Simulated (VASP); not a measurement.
Write the native input for VASP 6.6.1 that does the following.

- Task: single point
- Functional: PBE
- Potentials or basis: VASP PAW PBE potentials, release 64 (F)
- Cutoff: 520 eV
- k mesh: 18 × 18 × 10
- Occupations: fermi-dirac, width 0.05 eV
- Spin: no spin polarisation
- Dipole correction: no
- Further INCAR settings: ALGO = Normal; EDIFF = 1e-06; NBANDS = 14

The structure of F lies in POSCAR:

```
F
1.0
    2.9006475339      0.0000000000      0.0000000000
   -1.4503237670      2.5120344518      0.0000000000
    0.0000000000      0.0000000000      2.9123614144
F
2
Direct
    0.3333333333      0.6666666667      0.2500000000
    0.6666666667      0.3333333333      0.7500000000
```

One way to write it, as run:

INCAR

```
SYSTEM = F
PREC = Accurate
ENCUT = 520
EDIFF = 1E-6
ISMEAR = -1
SIGMA = 0.05
LREAL = .False.
LASPH = .True.
NELM = 60
ALGO = Normal
ISIF = 2
LWAVE = .False.
LCHARG = .False.
GGA = PE
NBANDS = 14
```

KPOINTS

```
regular mesh
0
Gamma
  18 18 10
  0 0 0
```

Potentials or basis: VASP PAW PBE potentials, release 64 (F).

The run is started by

```console
$ cat potpaw_PBE.64/F/POTCAR > POTCAR
$ mpirun -np 1 vasp_std > vasp.out
```

Results of the run:

```
Pressure               : -0.7 GPa
Band gap on the k mesh : zero (bands 7 and 8 overlap by 1.52 eV)
```

Caveat: the nearest neighbours stand farther apart than a usual bond.

It took 20 s on 1 thread of Intel(R) Xeon(R) Platinum 8488C (Sapphire Rapids), on a shared host, peak memory 0.16 GiB.
